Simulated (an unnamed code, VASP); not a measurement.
This is a calculation of YN for VASP 6.6.1.

Contents of INCAR:

```
SYSTEM = YN
PREC = Accurate
ENCUT = 600
EDIFF = 1E-6
ISMEAR = 0
SIGMA = 0.023
LREAL = .False.
LASPH = .True.
NELM = 120
ALGO = Normal
ISIF = 2
LWAVE = .False.
LCHARG = .False.
GGA = PE
NBANDS = 15
GGA_COMPAT = .False.
```

The input KPOINTS:

```
regular mesh
0
Gamma
  9 9 9
  0 0 0
```

The input POSCAR:

```
YN
1.0
    0.0000000000      2.4385000000      2.4385000000
    2.4385000000      0.0000000000      2.4385000000
    2.4385000000      2.4385000000      0.0000000000
Y N
1 1
Direct
    0.0000000000      0.0000000000      0.0000000000
    0.5000000000      0.5000000000      0.5000000000
```

Potentials or basis: VASP PAW PBE potentials, release 64 (Y_sv, N).

Launch:

```sh
$ cat potpaw_PBE.64/Y_sv/POTCAR potpaw_PBE.64/N/POTCAR > POTCAR
$ mpirun -np 1 vasp_std > vasp.out
```

**Question.** Translate it to the unnamed code. Potentials there: unnamed-code PAW.

**Answer.** As run (the cutoff follows the program's own potentials):

Contents of input.yaml:

```yaml
crystal:
  lattice:
    - [0.0, 2.4385, 2.4385]
    - [2.4385, 0.0, 2.4385]
    - [2.4385, 2.4385, 0.0]
  atoms:
    - { symbol: "Y", position: [0.0, 0.0, 0.0] }
    - { symbol: "N", position: [0.5, 0.5, 0.5] }
hamiltonian:
  xc: pbe
  pseudopotentials: { kind: paw }
kpoints:
  mp_grid: { grid: [9, 9, 9] }
scf:
  occupations: { method: gaussian, width: 0.023 }
output:
  forces: true
  stress: true
  eigenvalues: true
```

Potentials or basis: unnamed-code PAW.

Run with:

```sh
$ dft run input.yaml --threads 2 --pin off --max-ram 5632MiB --backend cpu --events-out ev --progress --plain --runs-dir out
```

Both were run:

|  | VASP | unnamed code | unnamed code less VASP |
| --- | --- | --- | --- |
| gap on the k mesh at the Fermi level (eV) | 0.23 | 0.24 | +0.003 |
| least direct gap on the mesh (eV) | 0.64 | 0.64 | +0.004 |
| pressure (GPa) | 2.7 | 3.0 | +0.26 |

Noted on the unnamed code's run: odd divisions of the mesh miss points on the zone boundary, where band edges often lie, so the gap on the mesh can be too wide.

How long it took:

- unnamed code: 0.46 s of wall time on 2 threads of an Arm Neoverse V2, started by `dft run input.yaml --threads 2 --pin off --max-ram 5632MiB --backend cpu --events-out ev --progress --plain --runs-dir out`.

Each time is that of a single run on a host shared with other jobs, which can slow it. A time includes anything else that the run computed. The unnamed code was a development build. These times show the scale of the cost.
